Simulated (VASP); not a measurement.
Here is a VASP 6.6.1 calculation.

File INCAR:

```
SYSTEM = In7GaP8
PREC = Accurate ; ENCUT = 520
EDIFF = 1E-6 ; ISMEAR = -1
SIGMA = 0.05 ; LREAL = Auto
LASPH = .TRUE. ; NELM = 100
ALGO = Normal ; ISIF = 2
LWAVE = .FALSE. ; LCHARG = .TRUE.
GGA = PS ; LELF = .TRUE.
LVHAR = .TRUE. ; NBANDS = 86
```

KPOINTS

```
Automatic mesh
0
Gamma
  2 2 2
  0.5 0.5 0.5
```

POSCAR

```
In7GaP8
1.0
   11.6505350000      0.0000000000      0.0000000000
    0.0000000000      5.8252670000      0.0000000000
    0.0000000000      0.0000000000      5.8252670000
In P Ga
7 8 1
Direct
    0.0063910000      0.0091680000      0.0088380000
    0.4961570000      0.9734480000      0.9878120000
    0.2472040000      0.5204220000      0.9979650000
    0.7584710000      0.4996280000      0.0110370000
    0.2561290000      0.0014590000      0.4938230000
    0.7441980000      0.0218690000      0.5098050000
    0.0014390000      0.4921940000      0.5138770000
    0.1258960000      0.2216760000      0.2529180000
    0.6145790000      0.2717470000      0.2445690000
    0.3748150000      0.7724550000      0.2486550000
    0.8669370000      0.7552160000      0.2560500000
    0.3680530000      0.2283280000      0.7495550000
    0.8645970000      0.2506370000      0.7415200000
    0.1216410000      0.7626950000      0.7489500000
    0.6313410000      0.7594850000      0.7481720000
    0.4955570000      0.4999840000      0.5085200000
```

Potentials or basis: VASP PAW PBE potentials, release 64 (In_d, P, Ga_d).

Command:

```bash
$ cat potpaw_PBE.64/In_d/POTCAR potpaw_PBE.64/P/POTCAR potpaw_PBE.64/Ga_d/POTCAR > POTCAR
$ mpirun -np 1 vasp_std > vasp.out
```

Task: Estimate the largest force.

Result: 2.550 eV/Å.

Task: Predict the band gap on the k mesh.

Result: 1.75 eV.

Task: Predict the pressure.

Result: 1.4 GPa.

Forces in eV/Å, atoms in the order of the input:
```
In  -1.940 -0.777 -0.787
In   0.918  1.388  0.031
In   0.104 -0.943  0.289
In  -1.006  0.079 -0.328
In  -0.899 -0.374  0.297
In  -0.837 -0.445 -1.615
In  -0.254  0.154 -0.788
P    0.436  2.475  0.434
P   -0.399 -0.357  0.406
P    0.368 -2.393  0.786
P    1.194  0.497  0.480
P    1.040  2.174  0.310
P    1.657  0.290  1.294
P    0.287 -0.301 -0.376
P   -0.843 -1.580 -0.288
Ga   0.173  0.113 -0.145
```

Caveat: the PAW data sets were made with another functional, which shifts forces and pressure a little; spin-orbit coupling is left out, which moves the levels of the heavy elements; a shifted mesh leaves out Γ, where band edges can lie. A k mesh can miss the band edges.

The PBEsol single point behind this (16 atoms in its input) took 3.3 min (wall time) on one MPI rank of Intel Xeon Platinum 8488C (Sapphire Rapids). The host was shared, so the time is rough.
